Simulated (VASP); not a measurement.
Wanted: the native input for a VASP 6.6.1 run.

```
Task                   : single point
Functional             : r2SCAN
Potentials or basis    : VASP PAW PBE potentials, release 64 (Ga_d, P)
Cutoff                 : 520 eV
k mesh                 : 8 × 8 × 8
Occupations            : gaussian, width 0.05 eV
Spin                   : no spin polarisation
Dipole correction      : no
Further INCAR settings : ALGO = Normal; EDIFF = 1e-06; NBANDS = 16
```

GaP:

```
Ga P
1.0
     0.00000    2.72525    2.65712
     2.72525    0.00000    2.65712
     2.72525    2.72525    0.00000
Ga P
1 1
Direct
  0.00000 0.00000 0.00000
  0.75000 0.75000 0.75000
```

This cell differs from its parent crystal: strain +0.000 along x and y, -0.025 along z.

The input as run:

POSCAR

```
GaP
1.0
    0.0000000000      2.7252500000      2.6571187500
    2.7252500000      0.0000000000      2.6571187500
    2.7252500000      2.7252500000      0.0000000000
Ga P
1 1
Direct
    0.0000000000      0.0000000000      0.0000000000
    0.7500000000      0.7500000000      0.7500000000
```

INCAR.step1

```
ALGO = Normal
EDIFF = 1E-4
ENCUT = 520
GGA = PE
ISMEAR = 0
LASPH = True
LCHARG = False
LREAL = False
LWAVE = True
NBANDS = 16
NELM = 100
PREC = Accurate
SIGMA = 0.05
```

INCAR.step2

```
ALGO = Normal
EDIFF = 1E-6
ENCUT = 520
ISIF = 2
ISMEAR = 0
ISTART = 1
LASPH = True
LCHARG = False
LMIXTAU = True
LREAL = False
LWAVE = False
METAGGA = R2SCAN
NBANDS = 16
NELM = 100
PREC = Accurate
SIGMA = 0.05
```

KPOINTS

```
k-points
0
Gamma
  8 8 8
```

Potentials or basis: VASP PAW PBE potentials, release 64 (Ga_d, P).

Launch:

```bash
$ cat potpaw_PBE.64/Ga_d/POTCAR potpaw_PBE.64/P/POTCAR > POTCAR
$ cp INCAR.step1 INCAR
$ mpirun -np 1 vasp_std > vasp.out
$ cp INCAR.step2 INCAR
$ mpirun -np 1 vasp_std > vasp.out
```

Results of the run:

| Quantity | Value |
| --- | --- |
| Pressure | 2.3 GPa |
| Band gap on the k mesh | 1.60 eV (least direct gap 2.47 eV) |

Caveat: the cell differs from its parent crystal (strain +0.000 along x and y, -0.025 along z); the PAW data sets were made with another functional, which shifts forces and pressure a little.

It took 94 s on 1 thread of Intel(R) Xeon(R) Platinum 8488C (Sapphire Rapids) (shared host), peak memory 0.18 GiB.
